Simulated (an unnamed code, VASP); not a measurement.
**One calculation of SiRu, two programs**

The input INCAR:

```
PREC = Accurate
ENCUT = 500
EDIFF = 1E-6
ISMEAR = -1
SIGMA = 0.05
LREAL = False
LASPH = True
NELM = 120
ALGO = Normal
ISIF = 2
LWAVE = False
LCHARG = False
GGA = PE
NBANDS = 16
GGA_COMPAT = False
```

KPOINTS

```
Automatic mesh
0
Gamma
  9 9 9
```

POSCAR

```
SiRu
1.0
    2.8965521778      0.0000000000      0.0000000000
    0.0000000000      2.8965521778      0.0000000000
    0.0000000000      0.0000000000      2.8965521778
Ru Si
1 1
Direct
    0.0000000000      0.0000000000      0.0000000000
    0.5000000000      0.5000000000      0.5000000000
```

File input.yaml:

```yaml
crystal:
  lattice:
    - [2.8965521778, 0.0, 0.0]
    - [0.0, 2.8965521778, 0.0]
    - [0.0, 0.0, 2.8965521778]
  atoms:
    - { symbol: Ru, position: [0.0, 0.0, 0.0] }
    - { symbol: Si, position: [0.5, 0.5, 0.5] }
hamiltonian:
  xc: pbe
  pseudopotentials: { kind: paw, paw: { folder: soft_1 } }
kpoints:
  mp_grid: { grid: [9, 9, 9] }
scf:
  occupations: { method: fermi_dirac, width: 0.05 }
output:
  forces: true
  stress: true
  eigenvalues: true
```

Alike in both runs: task single point; functional PBE; k mesh 9 × 9 × 9; occupations fermi-dirac, width 0.05 eV; no spin polarisation.

```csv
,VASP,unnamed code
version,VASP 6.6.1,unnamed code
potentials or method,"VASP PAW PBE potentials, release 64 (Ru_pv, Si)",unnamed-code PAW soft_1
plane-wave cutoff (eV),500,420
valence electrons in the cell,18,20
```

|  | VASP | unnamed code | unnamed code less VASP |
| --- | --- | --- | --- |
| gap on the k mesh at the Fermi level (eV) | none | none | - |
| pressure (GPa) | 11.8 | 11.8 | -0.01 |

A gap of «none» marks a metal or a gap that the smearing closes. The functional is the same, so the differences come from potentials, cutoffs and numerics. VASP's potentials hold 18 valence electrons a cell and the unnamed code's 20, so a difference there can come from the potentials and not from the codes.

Cost of the runs:

- unnamed code: 0.7 s of wall time on 1 thread of an Intel Xeon at 2.3 GHz, started by `dft run input.yaml --threads 1 --pin off --max-ram 3584MiB --backend cpu --events-out ev --progress --plain --runs-dir out`.

Each time is that of a single run on a host shared with other jobs, which can slow it. A time includes anything else that the run computed. The unnamed code was a development build.
